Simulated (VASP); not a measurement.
# CaZrB2 (P4mm) in VASP: further runs, part 2 of 2

VASP 6.6.1.

## 4. Single point, PBE

This run uses another cell than the first one, of 15.44 Å³/atom.

INCAR reads:

```
PREC = Accurate
ENCUT = 520
EDIFF = 1E-6
ISMEAR = 0
SIGMA = 0.1
LREAL = False
LASPH = True
NELM = 100
ALGO = Normal
ISIF = 2
LWAVE = False
LCHARG = True
GGA = PE
LELF = True
LVHAR = True
NBANDS = 22
```

KPOINTS reads:

```
regular mesh
0
Gamma
  10 10 14
```

POSCAR reads:

```
CaZrB2
1.0
    4.4178645923      0.0000000000      0.0000000000
    0.0000000000      4.4178645923      0.0000000000
    0.0000000000      0.0000000000      3.1649977507
Ca Zr B
1 1 2
Direct
    0.5000000000      0.5000000000      0.2479396496
    0.0000000000      0.0000000000      0.4740953322
    0.5000000000      0.0000000000      0.8008147991
    0.0000000000      0.5000000000      0.8008147991
```

Potentials or basis: VASP PAW PBE potentials, release 64 (Ca_sv, Zr_sv, B).

Command:

```
> cat potpaw_PBE.64/Ca_sv/POTCAR potpaw_PBE.64/Zr_sv/POTCAR potpaw_PBE.64/B/POTCAR > POTCAR
> mpirun -np 1 vasp_std > vasp.out
```

OUTCAR:

```text
PREC = Accurate
   ENCUT = 520
   EDIFF = 1E-6
   ISMEAR = 0
   LREAL = False
   LASPH = True
   NELM = 100
   ISIF = 2
   GGA = PE

 ion  position               nearest neighbor table
   1  0.500  0.500  0.248-   3 2.62   4 2.62   3 2.62   4 2.62   2 3.20   2 3.20   2 3.20   2 3.20

   2  0.000  0.000  0.474-   3 2.44   4 2.44   4 2.44   3 2.44   1 3.20   1 3.20   1 3.20   1 3.20

   3  0.500  0.000  0.801-   2 2.44   2 2.44   1 2.62   1 2.62
   4  0.000  0.500  0.801-   2 2.44   2 2.44   1 2.62   1 2.62

[... 794 lines left out ...]
     22      11.8824      0.00000

 [... further k-points ...]
[... 5 lines left out ...]
  --------------------------------------------------------------------------------------
  -------------------------------------------------------------------------------------
  Total        0.0778051      0.0778051      0.0739806      0.0000000      0.0000000      0.0000000
  in kB        2.0179978      2.0179978      1.9188023      0.0000000      0.0000000      0.0000000
  external PRESSURE =       1.9849327 kB  Pullay stress =       0.0000000 kB

 VOLUME and BASIS-vectors are now :
 -----------------------------------------------------------------------------
  energy-cutoff  :      520.00
  volume of cell :       61.77
      direct lattice vectors                 reciprocal lattice vectors
     4.417864592  0.000000000  0.000000000     0.226353701  0.000000000  0.000000000
     0.000000000  4.417864592  0.000000000     0.000000000  0.226353701  0.000000000
     0.000000000  0.000000000  3.164997751     0.000000000  0.000000000  0.315955991

 POSITION                                       TOTAL-FORCE (eV/Angst)
 -----------------------------------------------------------------------------------
      2.20893      2.20893      0.78473         0.000000      0.000000      0.003072
      0.00000      0.00000      1.50051         0.000000     -0.000000     -0.001630
      2.20893      0.00000      2.53458         0.000000     -0.000000     -0.000721
      0.00000      2.20893      2.53458         0.000000     -0.000000     -0.000721
 -----------------------------------------------------------------------------------
    total drift:                                0.000000      0.000000     -0.000182

  FREE ENERGIE OF THE ION-ELECTRON SYSTEM (eV)
  ---------------------------------------------------
  free  energy   TOTEN  =       -22.3208267260 eV

  energy  without entropy=      -22.3100840622  energy(sigma->0) =      -22.31545539
```

OSZICAR:

```text
N       E                     dE             d eps       ncg     rms          rms(c)
DAV:   1     0.228189707298E+03    0.22819E+03   -0.14179E+04  7392   0.124E+03
DAV:   2    -0.815125509794E+01   -0.23634E+03   -0.22983E+03  8316   0.353E+02
DAV:   3    -0.242150865146E+02   -0.16064E+02   -0.15850E+02 13852   0.719E+01
DAV:   4    -0.246989293504E+02   -0.48384E+00   -0.48289E+00  9026   0.127E+01
DAV:   5    -0.247204876263E+02   -0.21558E-01   -0.21555E-01 11782   0.183E+00    0.142E+01
DAV:   6    -0.223587355252E+02    0.23618E+01   -0.87564E+00  9006   0.132E+01    0.549E+00
DAV:   7    -0.223356732466E+02    0.23062E-01   -0.81866E-01 10884   0.415E+00    0.344E+00
DAV:   8    -0.223212775144E+02    0.14396E-01   -0.81501E-02  9714   0.181E+00    0.495E-01
DAV:   9    -0.223207490853E+02    0.52843E-03   -0.15290E-02  9422   0.700E-01    0.154E-01
DAV:  10    -0.223208127623E+02   -0.63677E-04   -0.20031E-03  9798   0.253E-01    0.485E-02
DAV:  11    -0.223208224633E+02   -0.97011E-05   -0.12904E-04 10688   0.725E-02    0.222E-02
DAV:  12    -0.223208268695E+02   -0.44062E-05   -0.16789E-05  9910   0.301E-02    0.851E-03
DAV:  13    -0.223208267260E+02    0.14346E-06   -0.53591E-06  8684   0.152E-02
   1 F= -.22320827E+02 E0= -.22315455E+02  d E =-.107427E-01
```

stdout:

```text
POSCAR found type information on POSCAR CaZrB
 POSCAR found :  3 types and       4 ions
 scaLAPACK will be used
 LDA part: xc-table for (Slater+PW92), standard interpolation
 POSCAR, INCAR and KPOINTS ok, starting setup
 FFT: planning ... GRIDC
 FFT: planning ... GRID_SOFT
 FFT: planning ... GRID
 WAVECAR not read
 entering main loop
```

Wall time 2.9 min (1 thread of Intel Xeon Platinum 8259CL at 2.50GHz (Skylake/Cascade Lake), shared host); peak memory 0.37 GiB.

What came out:

```yaml
Free_energy: -22.3208 eV
Pressure: 0.2 GPa
Largest_force: 0.003 eV/Å
Band_gap_on_the_k_mesh: zero (bands 14 and 15 overlap by 1.02 eV)
```

Forces in eV/Å, atoms in the order of the input:
```
Ca   0.000  0.000  0.003
Zr   0.000  0.000 -0.002
B    0.000  0.000 -0.001
B    0.000  0.000 -0.001
```

## 5. Relaxation of cell and atoms, PBE

This run uses another cell than the first one, of 15.52 Å³/atom.

INCAR reads:

```
ALGO = Normal
EDIFF = 1E-7
EDIFFG = -0.01
ENCUT = 600
GGA = PE
IBRION = 2
ISIF = 3
ISMEAR = 0
LASPH = True
LCHARG = False
LREAL = False
LWAVE = False
NELM = 60
NSW = 100
PREC = Accurate
SIGMA = 0.1
```

KPOINTS reads:

```
k-points
0
Gamma
  10 10 14
```

POSCAR reads:

```
CaZrB2
1.0
    4.4505946777      0.0000000000      0.0000000000
    0.0000000000      4.4505946777      0.0000000000
    0.0000000000      0.0000000000      3.1334712414
Ca Zr B
1 1 2
Direct
    0.5000000000      0.5000000000      0.2426897059
    0.0000000000      0.0000000000      0.4797613263
    0.5000000000      0.0000000000      0.8006067739
    0.0000000000      0.5000000000      0.8006067739
```

Command:

```
> cat potpaw_PBE.64/Ca_sv/POTCAR potpaw_PBE.64/Zr_sv/POTCAR potpaw_PBE.64/B/POTCAR > POTCAR
> mpirun -np 1 vasp_std > vasp.out
```

Wall time 7.1 min (1 thread of Intel Xeon Platinum 8259CL at 2.50GHz (Skylake/Cascade Lake), shared host); peak memory 0.41 GiB.

It converged, with:

| Property | Result |
| --- | --- |
| Free energy | -22.3223 eV |
| Relaxed volume | 15.49 Å³/atom |
| Relaxed cell | a = 4.419 Å, b = 4.419 Å, c = 3.172 Å, α = 90.00°, β = 90.00°, γ = 90.00° |
| Space group after relaxing (to 0.1 Å) | P4mm (No. 99) |
| Energy gained by relaxing | 1.3 meV/atom |
| Ionic steps | 4 |
| Pressure after relaxing | 0.1 GPa |
| Largest force after relaxing | 0.008 eV/Å |
| Band gap on the k mesh | zero (bands 14 and 15 overlap by 1.03 eV) |

Forces on the atoms (eV/Å):
```
Ca   0.000  0.000  0.008
Zr   0.000  0.000 -0.008
B    0.000  0.000  0.000
B    0.000  0.000  0.000
```

Step by step:
```
step  energy change (eV)  largest force (eV/Å)  pressure (GPa)  volume (Å³)
   1              0.0000                0.0973           -0.02        62.07
   2             -0.0034                0.0633           -0.04        62.05
   3             -0.0053                0.0124           -0.06        62.02
   4             -0.0053                0.0083            0.06        61.95
```

Final structure:
```xyz
4
Lattice="4.4192 0.0000 0.0000 0.0000 4.4192 0.0000 0.0000 0.0000 3.1721" Properties=species:S:1:pos:R:3 pbc="T T T"
Ca    2.2096    2.2096    0.7825
Zr    4.4192    0.0000    1.5102
B     2.2096    0.0000    2.5391
B     0.0000    2.2096    2.5391
```

Levels at points of the mesh, in eV from the Fermi level:
```
           k point  band 10  band 11  band 12  band 13  band 14  band 15  band 16  band 17  band 18
(0.00, 0.00, 0.00)    -6.00    -1.25    -1.14    -1.14     0.22     1.87     2.35     2.35     2.71
(0.50, 0.00, 0.00)    -6.59    -2.23    -1.08    -0.76    -0.42    -0.04     1.62     2.86     2.87
(0.50, 0.50, 0.00)    -5.63    -4.03    -3.93    -0.48     0.30     1.63     1.63     1.72     2.39
(0.00, 0.00, 0.50)    -3.87    -3.85    -2.80    -2.80    -2.21     0.71     0.71     1.31     5.82
(0.50, 0.00, 0.50)    -5.49    -2.48    -2.26    -2.05    -1.39     0.22     1.61     2.87     3.50
(0.50, 0.50, 0.50)    -5.62    -1.70    -1.43    -1.43    -1.33     0.61     1.20     1.57     3.50
```

## 6. Overview

```csv
task,cell,k mesh,cutoff (eV),gap on the mesh (eV),pressure (GPa),relaxed volume (Å³/atom),largest force (eV/Å)
single point,"a = 4.408, b = 4.408, c = 3.168 Å, 4 atoms, atomic positions A",4 × 4 × 4,500,none,0.1,-,0.01
relaxation of cell and atoms,"relaxed from a = 4.155, b = 4.155, c = 3.810 Å, 4 atoms, atomic positions B",4 × 4 × 4,500,none,0.2,15.36,0.02
single point,"a = 4.418, b = 4.418, c = 3.165 Å, 4 atoms, atomic positions C",10 × 10 × 14,520,none,0.2,-,-
relaxation of cell and atoms,"relaxed from a = 4.451, b = 4.451, c = 3.133 Å, 4 atoms, atomic positions D",10 × 10 × 14,600,none,0.1,15.49,0.01
```

Alike in all rows: level PBE; potentials or basis VASP PAW PBE potentials, release 64 (Ca_sv, Zr_sv, B); no spin polarisation; smearing gaussian 0.1 eV.

Caveats: some runs use coarse meshes; a cell axis changed by over 15 % at a fixed basis, so the end point is rough (at least some runs).

Absolute energies hang on the potentials; compare differences alone.
